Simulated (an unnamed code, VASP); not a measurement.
One calculation of BN, two programs

Contents of INCAR:

```
SYSTEM = BN
  ALGO = Normal
  EDIFF = 1E-6
  ENCUT = 520
  GGA = CA
  ISIF = 2
  ISMEAR = 0
  LASPH = .TRUE.
  LCHARG = .TRUE.
  LELF = .TRUE.
  LREAL = .FALSE.
  LVHAR = .TRUE.
  LWAVE = .FALSE.
  NBANDS = 16
  NELM = 60
  PREC = Accurate
  SIGMA = 0.05
```

File KPOINTS:

```
k-points
0
G
  12 12 4
  0 0 0
```

POSCAR

```
BN
1.0
    2.5634246121      0.0000000000      0.0000000000
   -1.2817123060      2.2199908348      0.0000000000
    0.0000000000      0.0000000000      6.8545974127
B N
2 2
Direct
    0.3333333333      0.6666666667      0.2500000000
    0.6666666667      0.3333333333      0.7500000000
    0.3333333333      0.6666666667      0.7500000000
    0.6666666667      0.3333333333      0.2500000000
```

Input for the unnamed code:

```yaml
crystal:
  lattice:
    - [2.5634246121, 0.0, 0.0]
    - [-1.281712306, 2.2199908348, 0.0]
    - [0.0, 0.0, 6.8545974127]
  atoms:
    - { symbol: B, position: [0.3333333333, 0.6666666667, 0.25] }
    - { symbol: B, position: [0.6666666667, 0.3333333333, 0.75] }
    - { symbol: "N", position: [0.3333333333, 0.6666666667, 0.75] }
    - { symbol: "N", position: [0.6666666667, 0.3333333333, 0.25] }
basis:
  ecutwfc: 520.0
kpoints:
  mp_grid: { grid: [12, 12, 4] }
hamiltonian:
  xc: lda
  pseudopotentials: { kind: paw, paw: { folder: soft_1 } }
scf:
  occupations: { method: gaussian, width: 0.05 }
output:
  forces: true
  stress: true
  eigenvalues: true
```

Alike in both runs: task single point; functional LDA; k mesh 12 × 12 × 4; occupations gaussian, width 0.05 eV; no spin polarisation.

|  | VASP | unnamed code |
| --- | --- | --- |
| version | VASP 6.6.1 | unnamed code |
| potentials or method | VASP PAW LDA potentials, release 64 (B, N), cutoff 520 eV | scalar-relativistic, plane waves, PAW |
| valence electrons in the cell | 16 | 16 |

The unnamed code gave:

```
gap on the k mesh at the Fermi level (eV)                     : 4.02
least direct gap on the mesh (eV)                             : 4.34
pressure (GPa)                                                : -19.2
traceless stress, the component that is largest in VASP (GPa) : 18.11
```

Task: What did VASP give for the same quantities?

Result: gap on the k mesh at the Fermi level (eV): 4.01; least direct gap on the mesh (eV): 4.33; pressure (GPa): -18.7; traceless stress, the component that is largest in VASP (GPa): 17.45.

LDA's correlation is that of Perdew and Zunger in VASP and of Perdew and Wang (1992) in the unnamed code.

Time and hardware:

- unnamed code: 1.2 s of wall time on 1 thread of an Intel Xeon 6975P-C (Granite Rapids), started by `dft run input.yaml --threads 1 --pin off --max-ram 2048MiB --backend cpu --events-out ev --progress --plain --runs-dir out`.

Each time is that of a single run on a host shared with other jobs, which can slow it. A run may also have computed things that aren't shown. The unnamed code was a development build.
